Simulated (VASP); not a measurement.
# AlP in VASP: further runs

The runs below take AlP through single point, with PBE+D3(BJ).

All numbers are computed with VASP 6.6.1; they aren't measurements. Logs are shortened: lines on timing, memory, paths and dates and some standing lists are left out, and cuts for length are marked.

### 1 The cell of the first run

The cell holds a slab with vacuum, 4 atoms: a = 3.926 Å, b = 3.926 Å, c = 17.518 Å, α = 90.00°, β = 90.00°, γ = 120.00°.

### 2 Single point, PBE+D3(BJ)

INCAR

```
SYSTEM = AlP
ALGO = Normal
DIPOL = 0.5 0.5 0.366
EDIFF = 1E-6
ENCUT = 400
GGA = PE
GGA_COMPAT = .False.
IDIPOL = 3
ISIF = 2
ISMEAR = -4
IVDW = 12
LASPH = .True.
LCHARG = .True.
LDIPOL = .True.
LELF = .True.
LREAL = .False.
LVACPOTAV = .True.
LVHAR = .True.
LWAVE = .False.
NBANDS = 16
NELM = 120
NELMDL = -8
PREC = Accurate
SIGMA = 0.05
```

KPOINTS

```
k-points
0
Gamma
  9 9 1
  0 0 0
```

POSCAR

```
AlP
1.0
    3.9263056458      0.0000000000      0.0000000000
   -1.9631528229      3.4002804323      0.0000000000
    0.0000000000      0.0000000000     17.5175017991
Al P
2 2
Direct
    0.3333333333      0.6666666667      0.2573854966
    0.3333333333      1.1666666667      0.4748109573
    0.6666666667      0.3333333333      0.2568859448
    0.0000000000      1.5000000000      0.4743114055
```

Potentials or basis: VASP PAW PBE potentials, release 64 (Al, P).

Started as:

```console
cat potpaw_PBE.64/Al/POTCAR potpaw_PBE.64/P/POTCAR > POTCAR
mpirun -np 1 vasp_std > vasp.out
```

OUTCAR:

```text
SYSTEM = AlP
   EDIFF = 1E-6
   ENCUT = 400
   GGA = PE
   ISIF = 2
   ISMEAR = -4
   IVDW = 12
   LASPH = .True.
   LREAL = .False.
   NELM = 120
   NELMDL = -8
   PREC = Accurate
 IVDW          = 12

 ion  position               nearest neighbor table
   1  0.333  0.667  0.257-   3 2.27   3 2.27   3 2.27
   2  0.333  0.167  0.475-   4 2.27   4 2.27   4 2.27
   3  0.667  0.333  0.257-   1 2.27   1 2.27   1 2.27
   4  0.000  0.500  0.474-   2 2.27   2 2.27   2 2.27

  LATTYP: Found a hexagonal cell.
 ALAT       =     3.9263056458
 C/A-ratio  =     4.4615736469

  Lattice vectors:

 A1 = (   3.9263056458,   0.0000000000,   0.0000000000)
 A2 = (  -1.9631528229,   3.4002804323,   0.0000000000)
 A3 = (   0.0000000000,   0.0000000000,  17.5175017991)

Analysis of symmetry for initial positions (statically):
=====================================================================
 Subroutine PRICEL returns:
 Original cell was already a primitive cell.

 Routine SETGRP: Setting up the symmetry group for a
 hexagonal supercell.

 Subroutine GETGRP returns: Found  2 space group operations
 (whereof  2 operations were pure point group operations)
 out of a pool of 24 trial point group operations.

The static configuration has the point symmetry C_1h.

Analysis of symmetry for dynamics (positions and initial velocities):
=====================================================================
 Subroutine PRICEL returns:
 Original cell was already a primitive cell.

 Routine SETGRP: Setting up the symmetry group for a
 hexagonal supercell.

 Subroutine GETGRP returns: Found  2 space group operations
 (whereof  2 operations were pure point group operations)
 out of a pool of 24 trial point group operations.

The dynamic configuration has the point symmetry C_1h.

 Subroutine INISYM returns: Found  2 space group operations
 (whereof  2 operations are pure point group operations),
 and found     1 'primitive' translations

----------------------------------------------------------------------------------------

                                     Primitive cell

  volume of cell :     233.8681

  direct lattice vectors                    reciprocal lattice vectors
     3.926305646  0.000000000  0.000000000     0.254692347  0.147046695  0.000000000
    -1.963152823  3.400280432  0.000000000     0.000000000  0.294093390  0.000000000
     0.000000000  0.000000000 17.517501799     0.000000000  0.000000000  0.057085766

  length of vectors
[... 95 lines left out ...]
   POTIM  = 0.5000    time-step for ionic-motion
   TEBEG  =    0.0;   TEEND  =   0.0 temperature during run
   PSTRESS=    0.0 pullay stress
   NELECT =      16.0000    total number of electrons
   NUPDOWN=      -1.0000    fix difference up-down
   EMIN   =  10.00;   EMAX   =-10.00  energy-range for DOS
   EFERMI =   0.00;   METHOD = LEGACY
   ISMEAR =    -4;   SIGMA  =   0.05  broadening in eV -4-tet -1-fermi 0-gaus
   EFERMI_NEDOS =   21; number of points for ismear=-14 and -15
   IALGO  =     38    algorithm
   IMIX   =      4    mixing-type and parameters
     AMIX     =   0.40;   BMIX     =  1.00
     AMIX_MAG =   1.60;   BMIX_MAG =  1.00
  volume/ion in A,a.u.               =      58.47       394.55
  Fermi-wavevector in a.u.,A,eV,Ry     =   0.669563  1.265290  6.099682  0.448314
  Thomas-Fermi vector in A             =   1.744815
   LORBIT       =      0    0 simple, 1 ext, 2 COOP (PROOUT), +10 PAW based schemes
   GGA     = PE    functional components
   LHFCALC =     F    Hartree Fock is set to
   AEXX    =    0.0000 exact exchange contribution
   IVDW    =    12    specifies the selected vdW correction
   LEPSILON=     F    determine dielectric tensor
   LRPA    =     F    only Hartree local field effects (RPA)
 non-spin polarized calculation
 Fermi weights with tetrahedron method witout Bloechl corrections
  energy-cutoff  :      400.00
  volume of cell :      233.87
 maximum number of plane-waves:      4281
 NGX is ok and might be reduce to    28
   NGX = 13   NGY = 13   NGZ = 57

 number of electron      16.0000001 magnetization

 dipolmoment           0.000000      0.000000     -0.003577 electrons x Angstroem

 Free energy of the ion-electron system (eV)
  ---------------------------------------------------
  ext. energy  EPLUGINS =         0.00000000
  ---------------------------------------------------
  free energy    TOTEN  =       -18.65788557 eV

  energy without entropy =      -18.65788557  energy(sigma->0) =      -18.65788557

 E-fermi :  -1.5883     XC(G=0):  -4.1382

 val. band max:       -1.5962885358   @ k =  -0.2222  -0.4444   0.0000
 cond. band min:       0.1886628817   @ k =  -0.1111  -0.4444   0.0000
 fundamental gap:      1.7849514175
 Fermi energy:        -1.5883468164

 k-point     1 :       0.0000    0.0000    0.0000
  band No.  band energies     occupation
      1     -12.6274      2.00000
      2     -12.3995      2.00000
      3      -4.4955      2.00000
      4      -3.0925      2.00000
      5      -2.8444      2.00000
      6      -2.8426      2.00000
[... 433 lines left out ...]
      3      -7.0299      2.00000
      4      -6.8461      2.00000
      5      -5.0988      2.00000
      6      -4.9316      2.00000
[... 8 lines left out ...]
     15       4.7107      0.00000
     16       5.1421      0.00000

 [... further k-points ...]

------------------------ aborting loop because EDIFF is reached ----------------------------------------

 Edisp (eV)   -0.71185

 E8    (eV) :    -0.3043

  FORCE on cell =-STRESS in cart. coord.  units (eV):
  Direction    XX          YY          ZZ          XY          YZ          ZX
  --------------------------------------------------------------------------------------
  -------------------------------------------------------------------------------------
  Total       0.00938    -0.24325    -0.24940     0.21878     0.35814     0.62032
  in kB       0.06426    -1.66644    -1.70860     1.49883     2.45354     4.24966
  external pressure =       -1.10 kB  Pullay stress =        0.00 kB

 VOLUME and BASIS-vectors are now :
 -----------------------------------------------------------------------------
  energy-cutoff  :      400.00
  volume of cell :      233.87
      direct lattice vectors                 reciprocal lattice vectors
     3.926305646  0.000000000  0.000000000     0.254692347  0.147046695  0.000000000
    -1.963152823  3.400280432  0.000000000     0.000000000  0.294093390  0.000000000
     0.000000000  0.000000000 17.517501799     0.000000000  0.000000000  0.057085766

 POSITION                                       TOTAL-FORCE (eV/Angst)
 -----------------------------------------------------------------------------------
     -0.00000      2.26685      4.50875         0.014045      0.008109      0.120961
      0.98158      0.56671      8.31750        -0.014860     -0.008580     -0.120588
      1.96315      1.13343      4.50000        -0.176942     -0.102158     -0.060594
     -0.98158      1.70014      8.30875         0.177758      0.102628      0.060221
 -----------------------------------------------------------------------------------
    total drift:                               -0.000003     -0.000001     -0.000217

  FREE ENERGIE OF THE ION-ELECTRON SYSTEM (eV)
  ---------------------------------------------------
  free  energy   TOTEN  =       -19.3697344287 eV

  energy  without entropy=      -19.3697344287  energy(sigma->0) =      -19.36973443

 vacuum level on the upper side and lower side of the slab         3.488         3.537
```

OSZICAR:

```text
N       E                     dE             d eps       ncg     rms          rms(c)
DAV:   1     0.599175756860E+02    0.59918E+02   -0.43162E+03   800   0.582E+02
DAV:   2    -0.124843553400E+02   -0.72402E+02   -0.65525E+02  1152   0.114E+02
DAV:   3    -0.196793441987E+02   -0.71950E+01   -0.71111E+01  1144   0.378E+01
[... 15 lines left out ...]
DAV:  19    -0.186577873012E+02   -0.10371E-03   -0.30535E-06  1112   0.712E-03    0.684E-03
DAV:  20    -0.186578691825E+02   -0.81881E-04   -0.52882E-06  1048   0.712E-03    0.387E-03
DAV:  21    -0.186578814856E+02   -0.12303E-04   -0.55534E-07   952   0.264E-03    0.171E-03
DAV:  22    -0.186578847420E+02   -0.32564E-05   -0.14449E-07   856   0.137E-03    0.247E-04
DAV:  23    -0.186578855744E+02   -0.83246E-06   -0.41195E-08   848   0.727E-04
   1 F= -.19369734E+02 E0= -.19369734E+02  d E =0.000000E+00
```

stdout:

```text
POSCAR found type information on POSCAR AlP
 POSCAR found :  2 types and       4 ions
 scaLAPACK will be used
 LDA part: xc-table for (Slater+PW92), standard interpolation
 POSCAR, INCAR and KPOINTS ok, starting setup
 FFT: planning ... GRIDC
 FFT: planning ... GRID_SOFT
 FFT: planning ... GRID
 WAVECAR not read
 entering main loop
 -----------------------------------------------------------------------------
|                                                                             |
|           W    W    AA    RRRRR   N    N  II  N    N   GGGG   !!!           |
|           W    W   A  A   R    R  NN   N  II  NN   N  G    G  !!!           |
|           W    W  A    A  R    R  N N  N  II  N N  N  G       !!!           |
|           W WW W  AAAAAA  RRRRR   N  N N  II  N  N N  G  GGG   !            |
|           WW  WW  A    A  R   R   N   NN  II  N   NN  G    G                |
|           W    W  A    A  R    R  N    N  II  N    N   GGGG   !!!           |
|                                                                             |
|     Did not find any points to average over, which means that no vacuum     |
|     field-free region was found. Please increase the size of  your cell     |
|     in the dimension of the dipole correction to obtain accurate            |
|     workfunction values.                                                    |
|                                                                             |
 -----------------------------------------------------------------------------
```

Wall time 83 s (1 thread of Intel Xeon (Emerald Rapids), shared host); peak memory 0.31 GiB.

What came out:

| Item | Value |
| --- | --- |
| Free energy | -19.3697 eV |
| Largest force | 0.214 eV/Å |
| Band gap on the k mesh | 1.78 eV (least direct gap 1.84 eV) |
| Dispersion energy per atom | -0.178 eV |

Forces in eV/Å, atoms in the order of the input:
```
Al   0.014  0.008  0.121
Al  -0.015 -0.009 -0.121
P   -0.177 -0.102 -0.061
P    0.178  0.103  0.060
```

### 3 Single point, PBE+D3(BJ) (layers slid over each other)

INCAR

```
SYSTEM = AlP
PREC = Accurate
ENCUT = 400
EDIFF = 1E-6
ISMEAR = 0
SIGMA = 0.05
LREAL = .False.
LASPH = .True.
NELM = 120
ALGO = Normal
ISIF = 2
LWAVE = .False.
LCHARG = .False.
LDIPOL = .True.
IDIPOL = 3
DIPOL = 0.5 0.5 0.366
GGA = PE
IVDW = 12
NBANDS = 16
GGA_COMPAT = .False.
NELMDL = -8
```

KPOINTS

```
regular mesh
0
Gamma
  9 9 1
  0 0 0
```

POSCAR

```
AlP
1.0
    3.9263056458      0.0000000000      0.0000000000
   -1.9631528229      3.4002804323      0.0000000000
    0.0000000000      0.0000000000     17.5175017991
Al P
2 2
Direct
    0.3333333333      0.6666666667      0.2573854966
    0.6666666667      0.8333333333      0.4748109573
    0.6666666667      0.3333333333      0.2568859448
    0.3333333333      1.1666666667      0.4743114055
```

Potentials or basis: VASP PAW PBE potentials, release 64 (Al, P).

Started as:

```console
cat potpaw_PBE.64/Al/POTCAR potpaw_PBE.64/P/POTCAR > POTCAR
mpirun -np 1 vasp_std > vasp.out
```

Wall time 2.3 min (1 thread of Intel Xeon 8481C, shared host); peak memory 0.3 GiB.

Results (log left out):

| Property | Result |
| --- | --- |
| Free energy | -19.3237 eV |
| Largest force | 0.183 eV/Å |
| Band gap on the k mesh | 1.64 eV (least direct gap 1.67 eV) |
| Dispersion energy per atom | -0.178 eV |

Forces in eV/Å, atoms in the order of the input:
```
Al  -0.067 -0.039  0.033
Al   0.067  0.039 -0.033
P    0.148  0.085 -0.067
P   -0.148 -0.086  0.066
```

Levels at points of the mesh, in eV from the valence-band top:
```
           k point  band 4  band 5  band 6  band 7  band 8  band 9  band 10  band 11  band 12  band 13
(0.00, 0.00, 0.00)   -1.53   -1.33   -1.28   -1.23   -1.22    1.81     2.46     4.16     4.17     4.19
```

Caveat: the cell differs from its parent crystal (layers slid over each other).
